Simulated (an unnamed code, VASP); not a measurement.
One calculation of SnSe, two programs

POSCAR

```
SnSe
1.0
    4.1575119741      0.0000000000      0.0000000000
    0.0000000000      4.1575119741      0.0000000000
    0.0000000000      0.0000000000     11.3195444365
Sn Se
2 2
Direct
    0.5000000000      0.0000000000      0.3713940256
    0.0000000000      0.5000000000      0.6286059744
    0.5000000000      0.0000000000      0.6150878817
    0.0000000000      0.5000000000      0.3849121183
```

File INCAR.step1:

```
ALGO     = Normal         # electronic algorithm
EDIFF    = 1E-4           # SCF threshold, eV
ENCUT    = 520            # plane-wave cutoff, eV
GGA      = PE             # functional
ISMEAR   = 0              # smearing method
LASPH    = T              # aspherical terms in the spheres
LCHARG   = F              # write CHGCAR
LREAL    = F              # projectors in reciprocal space
LWAVE    = T              # write WAVECAR
NBANDS   = 28             # bands
NELM     = 80             # most SCF steps
PREC     = Accurate       # precision mode
SIGMA    = 0.05           # smearing width, eV
```

Contents of INCAR.step2:

```
ALGO     = Normal         # electronic algorithm
EDIFF    = 1E-6           # SCF threshold, eV
ENCUT    = 520            # plane-wave cutoff, eV
ISIF     = 2              # what is computed and relaxed
ISMEAR   = 0              # smearing method
ISTART   = 1            
LASPH    = T              # aspherical terms in the spheres
LCHARG   = F              # write CHGCAR
LMIXTAU  = T            
LREAL    = F              # projectors in reciprocal space
LWAVE    = F              # write WAVECAR
METAGGA  = R2SCAN         # meta-GGA
NBANDS   = 28             # bands
NELM     = 80             # most SCF steps
PREC     = Accurate       # precision mode
SIGMA    = 0.05           # smearing width, eV
```

Contents of KPOINTS:

```
k-points
0
Gamma
  6 6 4
```

Input for the unnamed code:

```yaml
crystal:
  lattice:
    - [4.1575119741, 0.0, 0.0]
    - [0.0, 4.1575119741, 0.0]
    - [0.0, 0.0, 11.3195444365]
  atoms:
    - { symbol: Sn, position: [0.5, 0.0, 0.3713940256] }
    - { symbol: Sn, position: [0.0, 0.5, 0.6286059744] }
    - { symbol: Se, position: [0.5, 0.0, 0.6150878817] }
    - { symbol: Se, position: [0.0, 0.5, 0.3849121183] }
basis:
  ecutwfc: 500
kpoints:
  mp_grid: { grid: [6, 6, 4] }
hamiltonian:
  xc: r2scan
scf:
  occupations: { method: gaussian, width: 0.05 }
output:
  forces: true
  stress: true
  eigenvalues: true
```

Change from the starting cell: strain -0.030 along x and y, +0.030 along z, atoms carried along.

Alike in both runs: task single point; functional r2SCAN; k mesh 6 × 6 × 4; occupations gaussian, width 0.05 eV; no spin polarisation.

```csv
,VASP,unnamed code
version,VASP 6.6.1,unnamed code
potentials or method,"VASP PAW PBE potentials, release 64 (Sn_d, Se)","scalar-relativistic, plane waves, PAW"
plane-wave cutoff (eV),520,500
valence electrons in the cell,40,60
```

|  | VASP | unnamed code | unnamed code less VASP |
| --- | --- | --- | --- |
| gap on the k mesh at the Fermi level (eV) | 1.32 | 1.33 | +0.006 |
| least direct gap on the mesh (eV) | 1.75 | 1.75 | +0.005 |
| rms of the force components (eV/Å) | 0.125 | 0.132 | +0.0078 |

VASP's potentials were made for PBE, not for r2SCAN. Atom by atom the forces differ by 0.008 eV/Å (rms over components). The functional is the same, so the differences come from potentials, cutoffs and numerics. VASP's potentials hold 40 valence electrons a cell and the unnamed code's 60, so a difference there can come from the potentials and not from the codes.

Cost of the runs:

|  | unnamed code | VASP |
| --- | --- | --- |
| wall time | 27 s | not given |
| run on | 2 threads | 1 core |
| processor | Intel Xeon at 2.5 GHz (Skylake/Cascade Lake) | Intel Xeon Platinum 8375C (Ice Lake) |
| launch command | `dft run input.yaml --threads 2 --pin off --max-ram 5120MiB --backend cpu --events-out ev --progress --plain --runs-dir out` | `mpirun -np 1 vasp_std > vasp.out` |

Each time is that of a single run on a shared host, so it is rough. A time includes anything else that the run computed. The unnamed code was a development build. These times show the scale of the cost.
